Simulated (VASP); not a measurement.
# MoS2 in VASP: single point with PBEsol+D4

Aim: the single point of MoS2 with PBEsol+D4.

Program: VASP 6.6.1. These are calculated values, not measurements. Logs are shortened: lines on timing, memory, paths and dates and some standing lists are left out, and cuts for length are marked.

## 1. The cell of the first run

The cell holds a slab with vacuum, 9 atoms: a = 5.413 Å, b = 5.413 Å, c = 32.422 Å, α = 90.00°, β = 90.00°, γ = 120.00°.

## 2. Single point, PBEsol+D4

The input, INCAR:

```
SYSTEM = MoS2
PREC     = Accurate       ! precision mode
ENCUT    = 400            ! plane-wave cutoff, eV
EDIFF    = 1E-6           ! SCF threshold, eV
ISMEAR   = 0              ! smearing method
SIGMA    = 0.04           ! smearing width, eV
LREAL    = .False.        ! projectors in reciprocal space
LASPH    = .True.         ! aspherical terms in the spheres
NELM     = 120            ! most SCF steps
ALGO     = Normal         ! electronic algorithm
ISIF     = 2              ! what is computed and relaxed
LWAVE    = .False.        ! write WAVECAR
LCHARG   = .False.        ! write CHGCAR
LDIPOL   = .True.       
IDIPOL   = 3            
DIPOL    = 0.5 0.5 0.589
GGA      = PS             ! functional
IVDW     = 13             ! dispersion correction
NBANDS   = 49             ! bands
GGA_COMPAT= .False.      
NELMDL   = -8
```

The input, KPOINTS:

```
Automatic mesh
0
Gamma
  9 9 1
  0 0 0
```

The input, POSCAR:

```
MoS2
1.0
    0.0000000284      5.4129548256      0.0000000000
   -4.6877564027     -2.7064773882      0.0000000000
    0.0000000000      0.0000000000     32.4220952091
S Mo
6 3
Direct
    0.8333333333      0.1666666667      0.5393502513
    0.5000000000      0.5000000000      0.5383797226
    0.1666666667      0.8333333333      0.5426171150
    0.8333333333      0.1666666667      0.6376663109
    0.5000000000      0.5000000000      0.6377384834
    0.1666666667      0.8333333333      0.6377889004
    0.1675855351      0.5001463572      0.5897621569
    0.8325608221      0.8324144649      0.5897621569
    0.4998536428      0.1674391779      0.5897621569
```

Potentials or basis: VASP PAW PBE potentials, release 64 (S, Mo_sv).

On the command line:

```sh
cat potpaw_PBE.64/S/POTCAR potpaw_PBE.64/Mo_sv/POTCAR > POTCAR
mpirun -np 1 vasp_std > vasp.out
```

OUTCAR:

```text
SYSTEM = MoS2
   PREC = Accurate
   ENCUT = 400
   EDIFF = 1E-6
   ISMEAR = 0
   LREAL = .False.
   LASPH = .True.
   NELM = 120
   ISIF = 2
   GGA = PS
   IVDW = 13
   NELMDL = -8

 ion  position               nearest neighbor table
   1  0.833  0.167  0.539-   9 2.44   7 2.44   8 2.44
   2  0.500  0.500  0.538-   9 2.45   8 2.45   7 2.45
   3  0.167  0.833  0.543-   7 2.37   9 2.37   8 2.37
   4  0.833  0.167  0.638-   9 2.38   7 2.38   8 2.38
   5  0.500  0.500  0.638-   9 2.38   8 2.38   7 2.38
   6  0.167  0.833  0.638-   7 2.38   9 2.38   8 2.38
   7  0.168  0.500  0.590-   3 2.37   5 2.38   4 2.38   6 2.38   1 2.44   2 2.45   9 3.12   8 3.12
                             9 3.13   8 3.13   8 3.13   9 3.13
   8  0.833  0.832  0.590-   3 2.37   5 2.38   4 2.38   6 2.38   1 2.44   2 2.45   9 3.12   7 3.12
                             7 3.13   9 3.13   7 3.13   9 3.13
   9  0.500  0.167  0.590-   3 2.37   5 2.38   4 2.38   6 2.38   1 2.44   2 2.45   8 3.12   7 3.12
                             7 3.13   8 3.13   8 3.13   7 3.13

  LATTYP: Found a hexagonal cell.
 ALAT       =     5.4129548256
 C/A-ratio  =     5.9897221118

  Lattice vectors:

 A1 = (   0.0000000284,   5.4129548256,   0.0000000000)
 A2 = (  -4.6877564027,  -2.7064773882,   0.0000000000)
 A3 = (   0.0000000000,   0.0000000000,  32.4220952091)

Analysis of symmetry for initial positions (statically):
=====================================================================
 Subroutine PRICEL returns:
 Original cell was already a primitive cell.

 Routine SETGRP: Setting up the symmetry group for a
 hexagonal supercell.

 Subroutine GETGRP returns: Found  3 space group operations
 (whereof  1 operations were pure point group operations)
 out of a pool of 24 trial point group operations.

The static configuration has the point symmetry C_1 .
 The point group associated with its full space group is C_3 .

Analysis of symmetry for dynamics (positions and initial velocities):
=====================================================================
 Subroutine PRICEL returns:
 Original cell was already a primitive cell.

 Routine SETGRP: Setting up the symmetry group for a
 hexagonal supercell.

 Subroutine GETGRP returns: Found  3 space group operations
 (whereof  1 operations were pure point group operations)
 out of a pool of 24 trial point group operations.

The dynamic configuration has the point symmetry C_1 .
 The point group associated with its full space group is C_3 .

 Subroutine INISYM returns: Found  3 space group operations
 (whereof  1 operations are pure point group operations),
 and found     1 'primitive' translations

----------------------------------------------------------------------------------------

                                     Primitive cell

  volume of cell :     822.6981

  direct lattice vectors                    reciprocal lattice vectors
     0.000000028  5.412954826  0.000000000    -0.106660832  0.184741982  0.000000000
    -4.687756403 -2.706477388  0.000000000    -0.213321665  0.000000001  0.000000000
     0.000000000  0.000000000 32.422095209     0.000000000  0.000000000  0.030843164

  length of vectors
     5.412954826  5.412954826 32.422095209     0.213321665  0.213321665  0.030843164

  position of ions in fractional coordinates (direct lattice)
     0.833333333  0.166666667  0.539350251
     0.500000000  0.500000000  0.538379723
     0.166666667  0.833333333  0.542617115
     0.833333333  0.166666667  0.637666311
     0.500000000  0.500000000  0.637738483
     0.166666667  0.833333333  0.637788900
     0.167585535  0.500146357  0.589762157
     0.832560822  0.832414465  0.589762157
     0.499853643  0.167439178  0.589762157

  ion indices of the primitive-cell ions
   primitive index   ion index
                 1           1
                 2           2
                 3           3
                 4           4
                 5           5
                 6           6
                 7           7
                 8           8
                 9           9

----------------------------------------------------------------------------------------

 KPOINTS: Automatic mesh

Automatic generation of k-mesh.
 Grid dimensions read from file:
 generate k-points for:    9    9    1

 Generating k-lattice:

  Cartesian coordinates                     Fractional coordinates (reciprocal lattice)
    -0.011851204  0.020526887  0.000000000     0.111111111  0.000000000  0.000000000
    -0.023702407  0.000000000  0.000000000    -0.000000000  0.111111111  0.000000000
     0.000000000  0.000000000  0.030843164     0.000000000  0.000000000  1.000000000

  Length of vectors
     0.023702407  0.023702407  0.030843164

  Shift w.r.t. Gamma in fractional coordinates (k-lattice)
     0.000000000  0.000000000  0.000000000

 Subroutine IBZKPT returns following result:
 ===========================================

 Found     15 irreducible k-points:

 Following reciprocal coordinates:
            Coordinates               Weight
  0.000000  0.000000  0.000000      1.000000
  0.111111  0.000000  0.000000      6.000000
  0.222222  0.000000  0.000000      6.000000
  0.333333  0.000000  0.000000      6.000000
  0.444444  0.000000  0.000000      6.000000
  0.111111  0.111111  0.000000      6.000000
  0.222222  0.111111  0.000000      6.000000
 -0.222222  0.333333  0.000000      6.000000
  0.333333  0.111111  0.000000      6.000000
 -0.333333  0.444444  0.000000      6.000000
  0.444444  0.111111  0.000000      6.000000
  0.222222  0.222222  0.000000      6.000000
  0.333333  0.222222  0.000000      6.000000
 -0.333333 -0.444444  0.000000      6.000000
  0.333333  0.333333  0.000000      2.000000
   k-points           NKPTS =     15   k-points in BZ     NKDIM =     15   number of bands    NBANDS=     49
   number of dos      NEDOS =    301   number of ions     NIONS =      9
   total plane-waves  NPLWV = 279936
   dimension x,y,z NGX =    36 NGY =   36 NGZ =  216
   dimension x,y,z NGXF=    72 NGYF=   72 NGZF=  432
   ions per type =               6   3
   NGX,Y,Z   is equivalent  to a cutoff of  11.06, 11.06, 11.08 a.u.
   NGXF,Y,Z  is equivalent  to a cutoff of  22.11, 22.11, 22.15 a.u.
 SYSTEM =  MoS2
   PREC   = accura    normal or accurate (medium, high low for compatibility)
   ISTART =      0    job   : 0-new  1-cont  2-samecut
   ICHARG =      2    charge: 1-file 2-atom 10-const
   ISPIN  =      1    spin polarized calculation?
   LNONCOLLINEAR =      F non collinear calculations
   LSORBIT =      F    spin-orbit coupling
   LASPH  =      T    aspherical Exc in radial PAW
   ENCUT  =  400.0 eV  29.40 Ry    5.42 a.u.   8.83  8.83 52.87*2*pi/ulx,y,z
   NELM   =    120;   NELMIN=  2; NELMDL= -8     # of ELM steps
   EDIFF  = 0.1E-05   stopping-criterion for ELM
   LREAL  =      F    real-space projection
   EDIFFG = 0.1E-04   stopping-criterion for IOM
   NSW    =      0    number of steps for IOM
   IBRION =     -1    ionic relax: 0-MD 1-quasi-New 2-CG
   NFREE  =      0    steps in history (QN), initial steepest desc. (CG)
   ISIF   =      2    stress and relaxation
   ISYM   =      2    0-nonsym 1-usesym 2-fastsym
   POTIM  = 0.5000    time-step for ionic-motion
   TEBEG  =    0.0;   TEEND  =   0.0 temperature during run
   PSTRESS=    0.0 pullay stress
   NELECT =      78.0000    total number of electrons
   NUPDOWN=      -1.0000    fix difference up-down
   EMIN   =  10.00;   EMAX   =-10.00  energy-range for DOS
   EFERMI =   0.00;   METHOD = LEGACY
   ISMEAR =     0;   SIGMA  =   0.04  broadening in eV -4-tet -1-fermi 0-gaus
   EFERMI_NEDOS =   21; number of points for ismear=-14 and -15
   IALGO  =     38    algorithm
   IMIX   =      4    mixing-type and parameters
     AMIX     =   0.40;   BMIX     =  1.00
     AMIX_MAG =   1.60;   BMIX_MAG =  1.00
  volume/ion in A,a.u.               =      91.41       616.87
  Fermi-wavevector in a.u.,A,eV,Ry     =   0.746494  1.410669  7.581887  0.557253
  Thomas-Fermi vector in A             =   1.842328
   LORBIT       =      0    0 simple, 1 ext, 2 COOP (PROOUT), +10 PAW based schemes
   GGA     = PS    functional components
   LHFCALC =     F    Hartree Fock is set to
   AEXX    =    0.0000 exact exchange contribution
   IVDW    =    13    specifies the selected vdW correction
   LEPSILON=     F    determine dielectric tensor
   LRPA    =     F    only Hartree local field effects (RPA)
 non-spin polarized calculation
 Gauss-broadening in eV      SIGMA  =   0.04
  energy-cutoff  :      400.00
  volume of cell :      822.70
 maximum number of plane-waves:     15003
   NGX = 17   NGY = 17   NGZ =105

 dipolmoment           0.000000      0.000000     -0.000443 electrons x Angstroem

 number of electron      77.9999995 magnetization

 dipolmoment           0.000000      0.000000      0.004608 electrons x Angstroem

 Free energy of the ion-electron system (eV)
  ---------------------------------------------------
  ext. energy  EPLUGINS =         0.00000000
  ---------------------------------------------------
  free energy    TOTEN  =       -70.14398515 eV

  energy without entropy =      -70.14398515  energy(sigma->0) =      -70.14398515

 E-fermi :  -3.0874     XC(G=0):  -2.4322

 val. band max:       -3.4224326333   @ k =   0.0000   0.0000   0.0000
 cond. band min:      -1.5579324111   @ k =   0.4444   0.0000   0.0000
 fundamental gap:      1.8645002223
 Fermi energy:        -3.0874433636

 k-point     1 :       0.0000    0.0000    0.0000
  band No.  band energies     occupation
      1     -64.1283      2.00000
      2     -64.0741      2.00000
      3     -64.0741      2.00000
      4     -38.4178      2.00000
      5     -38.3801      2.00000
      6     -38.3506      2.00000
[... 41 lines left out ...]
     48       0.1296      0.00000
     49       0.3438      0.00000
[... 726 lines left out ...]
     48       0.1168      0.00000
     49       0.7413      0.00000

------------------------ aborting loop because EDIFF is reached ----------------------------------------

 vacuum level on the upper side and lower side of the slab       (xc-potential included)         0.009        -0.023

  DFT-D4 for vdW energy calculation

  Edisp (eV):   -1.53531

  FORCE on cell =-STRESS in cart. coord.  units (eV):
  Direction    XX          YY          ZZ          XY          YZ          ZX
  --------------------------------------------------------------------------------------
  -------------------------------------------------------------------------------------
  Total      -1.37156    -1.37156    -3.94934    -0.00000     0.00000     0.00000
  in kB      -2.67107    -2.67107    -7.69122    -0.00000     0.00000     0.00000
  external pressure =       -4.34 kB  Pullay stress =        0.00 kB

 VOLUME and BASIS-vectors are now :
 -----------------------------------------------------------------------------
  energy-cutoff  :      400.00
  volume of cell :      822.70
      direct lattice vectors                 reciprocal lattice vectors
     0.000000028  5.412954826  0.000000000    -0.106660832  0.184741982  0.000000000
    -4.687756403 -2.706477388  0.000000000    -0.213321665  0.000000001  0.000000000
     0.000000000  0.000000000 32.422095209     0.000000000  0.000000000  0.030843164

 POSITION                                       TOTAL-FORCE (eV/Angst)
 -----------------------------------------------------------------------------------
     -0.78129      4.05972     17.48687         0.000000     -0.000000      1.117879
     -2.34388      1.35324     17.45540         0.000000     -0.000000      1.423354
     -3.90646     -1.35324     17.59278         0.000000     -0.000000     -0.285119
     -0.78129      4.05972     20.67448        -0.000000     -0.000000     -0.003815
     -2.34388      1.35324     20.67682        -0.000000     -0.000000      0.011653
     -3.90646     -1.35324     20.67845         0.000000     -0.000000      0.085644
     -2.34456     -0.44650     19.12132         0.302204      0.154913     -0.783198
     -3.90216      2.25370     19.12132        -0.016944     -0.339173     -0.783198
     -0.78491      2.25251     19.12132        -0.285260      0.184260     -0.783198
 -----------------------------------------------------------------------------------
    total drift:                               -0.000001      0.000000      0.001493

  FREE ENERGIE OF THE ION-ELECTRON SYSTEM (eV)
  ---------------------------------------------------
  free  energy   TOTEN  =       -71.6792974181 eV

  energy  without entropy=      -71.6792974181  energy(sigma->0) =      -71.67929742

 vacuum level on the upper side and lower side of the slab         2.481         2.448
```

Wall time 24 min (1 thread of AMD EPYC 7R43 (Zen 3), shared host); peak memory 0.7 GiB.

What came out:

| Quantity | Value |
| --- | --- |
| Free energy | -71.6793 eV |
| Largest force | 1.423 eV/Å |
| Band gap on the k mesh | 1.86 eV |
| Dispersion energy per atom | -0.171 eV |

Forces on the atoms (eV/Å):
```
S    0.000  0.000  1.118
S    0.000  0.000  1.423
S    0.000  0.000 -0.285
S    0.000  0.000 -0.004
S    0.000  0.000  0.012
S    0.000  0.000  0.086
Mo   0.302  0.155 -0.783
Mo  -0.017 -0.339 -0.783
Mo  -0.285  0.184 -0.783
```

Levels at points of the mesh, in eV from the valence-band top:
| k point | band 36 | band 37 | band 38 | band 39 | band 40 | band 41 | band 42 | band 43 |
| --- | --- | --- | --- | --- | --- | --- | --- | --- |
| (0.00, 0.00, 0.00) | -1.34 | -0.20 | 0.00 | 0.00 | 1.90 | 1.90 | 2.80 | 2.80 |

Caveat: the PAW data sets were made with another functional, which shifts forces and pressure a little.
